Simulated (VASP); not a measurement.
Input of a VASP 6.6.1 run:

INCAR

```
SYSTEM = Li2BrF
  ALGO = Normal
  EDIFF = 1E-6
  ENCUT = 750
  GGA = PE
  GGA_COMPAT = .FALSE.
  ISIF = 2
  ISMEAR = 0
  LASPH = .TRUE.
  LCHARG = .FALSE.
  LNONCOLLINEAR = .TRUE.
  LORBIT = 11
  LORBMOM = .TRUE.
  LREAL = .FALSE.
  LSORBIT = .TRUE.
  LWAVE = .FALSE.
  MAGMOM = 0 0 0 0 0 0 0 0 0 0 0 0
  NBANDS = 34
  NELM = 200
  PREC = Accurate
  SIGMA = 0.01
```

The input KPOINTS:

```
k-points
0
G
  4 4 4
  0 0 0
```

File POSCAR:

```
Li2BrF
1.0
    3.5524599019      0.0000000000      0.0000000000
    0.0000000000      3.5524599019      0.0000000000
    0.0000000000      0.0000000000      4.8232899083
F Li Br
1 2 1
Direct
    0.0000000000      0.0000000000      0.0000000000
    0.0000000000      0.0000000000      0.5000000000
    0.5000000000      0.5000000000      0.0000000000
    0.5000000000      0.5000000000      0.5000000000
```

Potentials or basis: VASP PAW PBE potentials, release 64 (F, Li_sv, Br).

Launch:

```bash
$ cat potpaw_PBE.64/F/POTCAR potpaw_PBE.64/Li_sv/POTCAR potpaw_PBE.64/Br/POTCAR > POTCAR
$ mpirun -np 1 vasp_ncl > vasp.out
```

Task: What does it give for the pressure?

Result: 0.9 GPa.

Task: What does it give for the net moment?

Result: 0.00 μB per cell.

Moments on the atoms (μB; x, y, z):
```
F   0.00 0.00 0.00
Li  0.00 0.00 0.00
Li  0.00 0.00 0.00
Br  0.00 0.00 0.00
```

Caveat: the k points lie up to 0.44 Å⁻¹ apart.

The PBE single point with spin-orbit coupling behind this (4 atoms in its input) took 3.1 min on one MPI rank of Intel Xeon 8481C. The host was shared with other jobs.
